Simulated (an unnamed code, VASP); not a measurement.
**Two plane-wave programs on B**

```xyz
8
Lattice="0.6072 -2.2095 -0.0018 -3.6721 -3.3305 -0.0003 -0.0028 0.0037 -5.3401" Properties=species:S:1:pos:R:3 pbc="T T T"
B    -0.3825   -0.6923    0.0074
B    -1.9161   -3.4627    0.0061
B     0.3812    0.6942   -2.6624
B    -1.1502   -2.0755   -2.6631
B    -2.9864   -3.7419   -1.3439
B    -0.8461   -3.1812   -1.3440
B    -2.2210   -2.3549   -4.0129
B    -0.0820   -1.7945   -4.0140
```

Change from the starting cell: dhcp type (P6_3/mmc, No. 194); cell x2, atoms moved at random (sigma 0.1 Å) and cell strained at random (1.5 %), then relaxed without symmetry.

Alike in both runs: functional PBE; k mesh 10 × 6 × 4; occupations gaussian, width 0.1 eV; no spin polarisation.

The unnamed code relaxed the structure, and its values are those at the end. VASP's run is a single point on that final structure, the one shown.

|  | VASP | unnamed code |
| --- | --- | --- |
| version | VASP 6.6.1 | unnamed code |
| potentials or method | VASP PAW PBE potentials, release 64 (B) | scalar-relativistic, plane waves, PAW |
| plane-wave cutoff (eV) | 520 | 420 |
| valence electrons in the cell | 24 | 24 |

|  | VASP | unnamed code | unnamed code less VASP |
| --- | --- | --- | --- |
| gap on the k mesh at the Fermi level (eV) | none | none | - |
| pressure (GPa) | 0.0 | 0.0 | 0.00 |

A gap of «none» marks a metal or a gap that the smearing closes.
